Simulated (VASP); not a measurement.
# AlRu (v.eh) in VASP: single point with PBE

Aim: the single point of AlRu (v.eh) with PBE.

Program: VASP 6.6.1. These are calculated values, not measurements. Logs are shortened: lines on timing, memory, paths and dates and some standing lists are left out, and cuts for length are marked.

**1. The cell of the first run**

The cell holds a slab with vacuum, 8 atoms: a = 3.004 Å, b = 4.248 Å, c = 20.372 Å, α = 90.00°, β = 90.00°, γ = 90.00°.

**2. Single point, PBE**

File INCAR:

```
SYSTEM = AlRu
PREC = Accurate
ENCUT = 400
EDIFF = 1E-6
ISMEAR = 1
SIGMA = 0.1
LREAL = .False.
LASPH = .True.
NELM = 120
ALGO = Normal
ISIF = 2
LWAVE = .False.
LCHARG = .False.
LDIPOL = .True.
IDIPOL = 3
DIPOL = 0.5 0.5 0.500
GGA = PE
NBANDS = 44
GGA_COMPAT = .False.
NELMDL = -8
```

File KPOINTS:

```
regular mesh
0
Gamma
  14 10 1
  0 0 0
```

File POSCAR:

```
AlRu
1.0
    3.0036471332      0.0000000000      0.0000000000
    0.0000000000      4.2477985323      0.0000000000
    0.0000000000      0.0000000000     20.3716761054
Ru Al
4 4
Direct
    0.0000000000      0.0000000000      0.3447460968
    0.0000000000      0.5000000000      0.4487007598
    0.0000000000      0.0000000000      0.5512992406
    0.0000000000      0.5000000000      0.6552539031
    0.5000000000      0.5000000000      0.3447731321
    0.5000000000      0.0000000000      0.4481933753
    0.5000000000      0.5000000000      0.5518066246
    0.5000000000      0.0000000000      0.6552268676
```

Potentials or basis: VASP PAW PBE potentials, release 64 (Ru_pv, Al).

On the command line:

```console
cat potpaw_PBE.64/Ru_pv/POTCAR potpaw_PBE.64/Al/POTCAR > POTCAR
mpirun -np 1 vasp_std > vasp.out
```

OUTCAR:

```text
SYSTEM = AlRu
   PREC = Accurate
   ENCUT = 400
   EDIFF = 1E-6
   ISMEAR = 1
   LREAL = .False.
   LASPH = .True.
   NELM = 120
   ISIF = 2
   GGA = PE
   NELMDL = -8

 ion  position               nearest neighbor table
   1  0.000  0.000  0.345-   6 2.59   6 2.59   5 2.60   5 2.60   5 2.60   5 2.60   2 3.00   2 3.00

   2  0.000  0.500  0.449-   7 2.58   7 2.58   5 2.60   5 2.60   6 2.60   6 2.60   6 2.60   6 2.60
                             3 2.98   3 2.98   1 3.00   1 3.00
   3  0.000  0.000  0.551-   6 2.58   6 2.58   8 2.60   8 2.60   7 2.60   7 2.60   7 2.60   7 2.60
                             2 2.98   2 2.98   4 3.00   4 3.00
   4  0.000  0.500  0.655-   7 2.59   7 2.59   8 2.60   8 2.60   8 2.60   8 2.60   3 3.00   3 3.00

   5  0.500  0.500  0.345-   2 2.60   2 2.60   1 2.60   1 2.60   1 2.60   1 2.60   6 2.99   6 2.99

   6  0.500  0.000  0.448-   3 2.58   3 2.58   1 2.59   1 2.59   2 2.60   2 2.60   2 2.60   2 2.60
                             5 2.99   5 2.99   7 2.99   7 2.99
   7  0.500  0.500  0.552-   2 2.58   2 2.58   4 2.59   4 2.59   3 2.60   3 2.60   3 2.60   3 2.60
                             8 2.99   8 2.99   6 2.99   6 2.99
   8  0.500  0.000  0.655-   3 2.60   3 2.60   4 2.60   4 2.60   4 2.60   4 2.60   7 2.99   7 2.99

  LATTYP: Found a simple orthorhombic cell.
 ALAT       =     3.0036471332
 B/A-ratio  =     1.4142135690
 C/A-ratio  =     6.7823133684

  Lattice vectors:

 A1 = (   3.0036471332,   0.0000000000,   0.0000000000)
 A2 = (   0.0000000000,   4.2477985323,   0.0000000000)
 A3 = (   0.0000000000,   0.0000000000,  20.3716761054)

Analysis of symmetry for initial positions (statically):
=====================================================================
 Subroutine PRICEL returns:
 Original cell was already a primitive cell.

 Routine SETGRP: Setting up the symmetry group for a
 simple orthorhombic supercell.

 Subroutine GETGRP returns: Found  8 space group operations
 (whereof  4 operations were pure point group operations)
 out of a pool of  8 trial point group operations.

The static configuration has the point symmetry C_2v.
 The point group associated with its full space group is D_2h.

Analysis of symmetry for dynamics (positions and initial velocities):
=====================================================================
 Subroutine PRICEL returns:
 Original cell was already a primitive cell.

 Routine SETGRP: Setting up the symmetry group for a
 simple orthorhombic supercell.

 Subroutine GETGRP returns: Found  8 space group operations
 (whereof  4 operations were pure point group operations)
 out of a pool of  8 trial point group operations.

The dynamic configuration has the point symmetry C_2v.
 The point group associated with its full space group is D_2h.

 Subroutine INISYM returns: Found  8 space group operations
 (whereof  4 operations are pure point group operations),
 and found     1 'primitive' translations

----------------------------------------------------------------------------------------

                                     Primitive cell

  volume of cell :     259.9199

  direct lattice vectors                    reciprocal lattice vectors
     3.003647133  0.000000000  0.000000000     0.332928588  0.000000000  0.000000000
     0.000000000  4.247798532  0.000000000     0.000000000  0.235416061  0.000000000
     0.000000000  0.000000000 20.371676105     0.000000000  0.000000000  0.049087763

  length of vectors
     3.003647133  4.247798532 20.371676105     0.332928588  0.235416061  0.049087763

  position of ions in fractional coordinates (direct lattice)
     0.000000000  0.000000000  0.344746097
     0.000000000  0.500000000  0.448700760
     0.000000000  0.000000000  0.551299241
     0.000000000  0.500000000  0.655253903
     0.500000000  0.500000000  0.344773132
     0.500000000  0.000000000  0.448193375
     0.500000000  0.500000000  0.551806625
     0.500000000  0.000000000  0.655226868

  ion indices of the primitive-cell ions
   primitive index   ion index
                 1           1
                 2           2
                 3           3
                 4           4
                 5           5
                 6           6
                 7           7
                 8           8

----------------------------------------------------------------------------------------

 KPOINTS: regular mesh

Automatic generation of k-mesh.
 Grid dimensions read from file:
 generate k-points for:   14   10    1

 Generating k-lattice:

  Cartesian coordinates                     Fractional coordinates (reciprocal lattice)
     0.023780613  0.000000000  0.000000000     0.071428571  0.000000000  0.000000000
     0.000000000  0.023541606  0.000000000     0.000000000  0.100000000  0.000000000
     0.000000000  0.000000000  0.049087763     0.000000000  0.000000000  1.000000000

  Length of vectors
     0.023780613  0.023541606  0.049087763

  Shift w.r.t. Gamma in fractional coordinates (k-lattice)
     0.000000000  0.000000000  0.000000000

 Subroutine IBZKPT returns following result:
 ===========================================

 Found     48 irreducible k-points:

 Following reciprocal coordinates:
            Coordinates               Weight
  0.000000  0.000000  0.000000      1.000000
  0.071429  0.000000  0.000000      2.000000
  0.142857  0.000000  0.000000      2.000000
  0.214286  0.000000  0.000000      2.000000
  0.285714  0.000000  0.000000      2.000000
  0.357143  0.000000  0.000000      2.000000
[... 16 lines left out ...]
  0.428571  0.200000  0.000000      4.000000
  0.500000  0.200000  0.000000      2.000000
 [... further k-points ...]
   k-points           NKPTS =     48   k-points in BZ     NKDIM =     48   number of bands    NBANDS=     44
   number of dos      NEDOS =    301   number of ions     NIONS =      8
   total plane-waves  NPLWV =  78400
   dimension x,y,z NGX =    20 NGY =   28 NGZ =  140
   dimension x,y,z NGXF=    40 NGYF=   56 NGZF=  280
   ions per type =               4   4
   NGX,Y,Z   is equivalent  to a cutoff of  11.07, 10.96, 11.42 a.u.
   NGXF,Y,Z  is equivalent  to a cutoff of  22.14, 21.92, 22.85 a.u.
 SYSTEM =  AlRu
   PREC   = accura    normal or accurate (medium, high low for compatibility)
   ISTART =      0    job   : 0-new  1-cont  2-samecut
   ICHARG =      2    charge: 1-file 2-atom 10-const
   ISPIN  =      1    spin polarized calculation?
   LNONCOLLINEAR =      F non collinear calculations
   LSORBIT =      F    spin-orbit coupling
   LASPH  =      T    aspherical Exc in radial PAW
   ENCUT  =  400.0 eV  29.40 Ry    5.42 a.u.   4.90  6.93 33.22*2*pi/ulx,y,z
   NELM   =    120;   NELMIN=  2; NELMDL= -8     # of ELM steps
   EDIFF  = 0.1E-05   stopping-criterion for ELM
   LREAL  =      F    real-space projection
   EDIFFG = 0.1E-04   stopping-criterion for IOM
   NSW    =      0    number of steps for IOM
   IBRION =     -1    ionic relax: 0-MD 1-quasi-New 2-CG
   NFREE  =      0    steps in history (QN), initial steepest desc. (CG)
   ISIF   =      2    stress and relaxation
   ISYM   =      2    0-nonsym 1-usesym 2-fastsym
   POTIM  = 0.5000    time-step for ionic-motion
   TEBEG  =    0.0;   TEEND  =   0.0 temperature during run
   PSTRESS=    0.0 pullay stress
   NELECT =      68.0000    total number of electrons
   NUPDOWN=      -1.0000    fix difference up-down
   EMIN   =  10.00;   EMAX   =-10.00  energy-range for DOS
   EFERMI =   0.00;   METHOD = LEGACY
   ISMEAR =     1;   SIGMA  =   0.10  broadening in eV -4-tet -1-fermi 0-gaus
   EFERMI_NEDOS =   21; number of points for ismear=-14 and -15
   IALGO  =     38    algorithm
   IMIX   =      4    mixing-type and parameters
     AMIX     =   0.40;   BMIX     =  1.00
     AMIX_MAG =   1.60;   BMIX_MAG =  1.00
  volume/ion in A,a.u.               =      32.49       219.25
  Fermi-wavevector in a.u.,A,eV,Ry     =   1.047043  1.978625 14.916060  1.096299
  Thomas-Fermi vector in A             =   2.181907
   LORBIT       =      0    0 simple, 1 ext, 2 COOP (PROOUT), +10 PAW based schemes
   GGA     = PE    functional components
   LHFCALC =     F    Hartree Fock is set to
   AEXX    =    0.0000 exact exchange contribution
   IVDW    =     0    specifies the selected vdW correction
   LEPSILON=     F    determine dielectric tensor
   LRPA    =     F    only Hartree local field effects (RPA)
 non-spin polarized calculation
 Methfessel and Paxton  Order N= 1 SIGMA  =   0.10
  energy-cutoff  :      400.00
  volume of cell :      259.92
 maximum number of plane-waves:      4776
 NGX is ok and might be reduce to    20
   NGX =  9   NGY = 13   NGZ = 67

 dipolmoment           0.000000      0.000000      0.000000 electrons x Angstroem

 number of electron      67.9999965 magnetization

 dipolmoment           0.000000      0.000000     -0.000000 electrons x Angstroem

 Free energy of the ion-electron system (eV)
  ---------------------------------------------------
  ext. energy  EPLUGINS =         0.00000000
  ---------------------------------------------------
  free energy    TOTEN  =       -53.49475409 eV

  energy without entropy =      -53.49717189  energy(sigma->0) =      -53.49556002

 E-fermi :   1.7911     XC(G=0):  -6.1864

 val. band max:        1.7880220733   @ k =   0.0000   0.4000   0.0000
 cond. band min:       1.7919299350   @ k =   0.3571   0.0000   0.0000
 fundamental gap:      0.0039078617
 Fermi energy:         1.7911139167

 k-point     1 :       0.0000    0.0000    0.0000
  band No.  band energies     occupation
      1     -40.2032      2.00000
      2     -40.1975      2.00000
      3     -40.1129      2.00000
      4     -40.1103      2.00000
      5     -40.0329      2.00000
      6     -40.0144      2.00000
[... 36 lines left out ...]
     43       7.1048      0.00000
     44       7.1682      0.00000

 k-point     2 :       0.0714    0.0000    0.0000
  band No.  band energies     occupation
      1     -40.2022      2.00000
      2     -40.1965      2.00000
      3     -40.1119      2.00000
      4     -40.1095      2.00000
      5     -40.0429      2.00000
      6     -40.0241      2.00000
[... 36 lines left out ...]
     43       7.2199      0.00000
     44       7.2910      0.00000

 k-point     3 :       0.1429    0.0000    0.0000
  band No.  band energies     occupation
      1     -40.1992      2.00000
      2     -40.1934      2.00000
      3     -40.1091      2.00000
      4     -40.1069      2.00000
      5     -40.0706      2.00000
      6     -40.0507      2.00000
[... 36 lines left out ...]
     43       6.7890      0.00000
     44       7.2201      0.00000

 k-point     4 :       0.2143    0.0000    0.0000
  band No.  band energies     occupation
      1     -40.1950      2.00000
      2     -40.1891      2.00000
      3     -40.1105      2.00000
      4     -40.1053      2.00000
      5     -40.1032      2.00000
      6     -40.0889      2.00000
[... 882 lines left out ...]
     43       6.3937      0.00000
     44       6.7814      0.00000

 k-point    23 :       0.4286    0.2000    0.0000
  band No.  band energies     occupation
      1     -40.2176      2.00000
      2     -40.1973      2.00000
      3     -40.1898      2.00000
      4     -40.1815      2.00000
      5     -40.0950      2.00000
      6     -40.0896      2.00000
[... 36 lines left out ...]
     43       6.5286      0.00000
     44       6.7620      0.00000

 k-point    24 :       0.5000    0.2000    0.0000
  band No.  band energies     occupation
      1     -40.2270      2.00000
      2     -40.2066      2.00000
      3     -40.1887      2.00000
      4     -40.1804      2.00000
      5     -40.0986      2.00000
      6     -40.0984      2.00000
[... 36 lines left out ...]
     43       6.5048      0.00000
     44       6.7881      0.00000

 [... further k-points ...]

------------------------ aborting loop because EDIFF is reached ----------------------------------------

 vacuum level on the upper side and lower side of the slab       (xc-potential included)        -0.152        -0.152

  FORCE on cell =-STRESS in cart. coord.  units (eV):
  Direction    XX          YY          ZZ          XY          YZ          ZX
  --------------------------------------------------------------------------------------
  -------------------------------------------------------------------------------------
  Total       -4.5068582     -5.7533630     -0.3053948      0.0000000      0.0000000      0.0000000
  in kB      -27.7808091    -35.4644129     -1.8824895      0.0000000      0.0000000      0.0000000
  external PRESSURE =     -21.7092371 kB  Pullay stress =       0.0000000 kB

 VOLUME and BASIS-vectors are now :
 -----------------------------------------------------------------------------
  energy-cutoff  :      400.00
  volume of cell :      259.92
      direct lattice vectors                 reciprocal lattice vectors
     3.003647133  0.000000000  0.000000000     0.332928588  0.000000000  0.000000000
     0.000000000  4.247798532  0.000000000     0.000000000  0.235416061  0.000000000
     0.000000000  0.000000000 20.371676105     0.000000000  0.000000000  0.049087763

 POSITION                                       TOTAL-FORCE (eV/Angst)
 -----------------------------------------------------------------------------------
      0.00000      0.00000      7.02306         0.000000      0.000000     -0.005830
      0.00000      2.12390      9.14079         0.000000      0.000000     -0.000511
      0.00000      0.00000     11.23089         0.000000      0.000000      0.000511
      0.00000      2.12390     13.34862         0.000000      0.000000      0.005830
      1.50182      2.12390      7.02361         0.000000      0.000000     -0.002501
      1.50182      0.00000      9.13045         0.000000      0.000000     -0.008656
      1.50182      2.12390     11.24123         0.000000      0.000000      0.008656
      1.50182      0.00000     13.34807         0.000000      0.000000      0.002501
 -----------------------------------------------------------------------------------
    total drift:                               -0.000000      0.000000     -0.000011

  FREE ENERGIE OF THE ION-ELECTRON SYSTEM (eV)
  ---------------------------------------------------
  free  energy   TOTEN  =       -53.4947540876 eV

  energy  without entropy=      -53.4971718877  energy(sigma->0) =      -53.49556002

 vacuum level on the upper side and lower side of the slab         6.334         6.334
```

Wall time 20 min (1 thread of AMD EPYC 7R13, shared host); peak memory 0.41 GiB.

Results:

| Item | Value |
| --- | --- |
| Free energy | -53.4948 eV |
| Largest force | 0.009 eV/Å |
| Band gap on the k mesh | zero (band 34 reaches 2.72 eV, above the bottom of band 35 at 1.13 eV) |

Forces in eV/Å, atoms in the order of the input:
```
Ru   0.000  0.000 -0.006
Ru   0.000  0.000 -0.001
Ru   0.000  0.000  0.001
Ru   0.000  0.000  0.006
Al   0.000  0.000 -0.003
Al   0.000  0.000 -0.009
Al   0.000  0.000  0.009
Al   0.000  0.000  0.003
```
